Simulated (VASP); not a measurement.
Set up this calculation in VASP 6.6.1, as the native input.

- Task: single point
- Functional: PBE
- Potentials or basis: VASP PAW PBE potentials, release 64 (Ti_sv, B)
- Cutoff: 520 eV
- k mesh: 6 × 6 × 4
- Occupations: gaussian, width 0.1 eV
- Spin: collinear spin
- Starting moments: [1.0, 0.0, 0.0, 0.0, 0.0] μB
- Dipole correction: no
- Further INCAR settings: ALGO = Normal; EDIFF = 1e-06; NBANDS = 24

The structure of TiB4 lies in POSCAR:

```
TiB4
1.0
    3.0085196959      0.0000000000      0.0000000000
    0.0000000000      3.2116023005      0.0000000000
    0.0000000000      0.0000000000      5.1112937180
Ti B
1 4
Direct
    0.0000000000      0.5000000000      0.0000000000
    0.5000000000      0.0000000000      0.8261539041
    0.0000000000      0.0000000000      0.3370574441
    0.0000000000      0.0000000000      0.6629425559
    0.5000000000      0.0000000000      0.1738460959
```

These files were run (other wordings do the same):

INCAR

```
SYSTEM = TiB4
PREC = Accurate ; ENCUT = 520
EDIFF = 1E-6 ; ISMEAR = 0
SIGMA = 0.1 ; LREAL = .False.
LASPH = .True. ; NELM = 150
ALGO = Normal ; ISIF = 2
LWAVE = .False. ; LCHARG = .False.
ISPIN = 2 ; MAGMOM = 1 0 0 0 0
LORBIT = 11 ; LMAXMIX = 4
GGA = PE ; NBANDS = 24
```

KPOINTS

```
regular mesh
0
Gamma
  6 6 4
  0 0 0
```

Potentials or basis: VASP PAW PBE potentials, release 64 (Ti_sv, B).

Command:

```bash
$ cat potpaw_PBE.64/Ti_sv/POTCAR potpaw_PBE.64/B/POTCAR > POTCAR
$ mpirun -np 1 vasp_std > vasp.out
```

It gave:

* Pressure: 0.1 GPa
* Largest force: 0.023 eV/Å
* Band gap on the k mesh: zero (filled and empty bands overlap)
* Net moment: 0.00 μB per cell
* Valence electrons inside the program's atomic spheres: Ti 10.35; B 1.98, 1.95 (each value once)

It took 2.4 min on 1 thread of Intel(R) Xeon(R) Platinum 8488C (Sapphire Rapids) (shared host), peak memory 0.22 GiB.
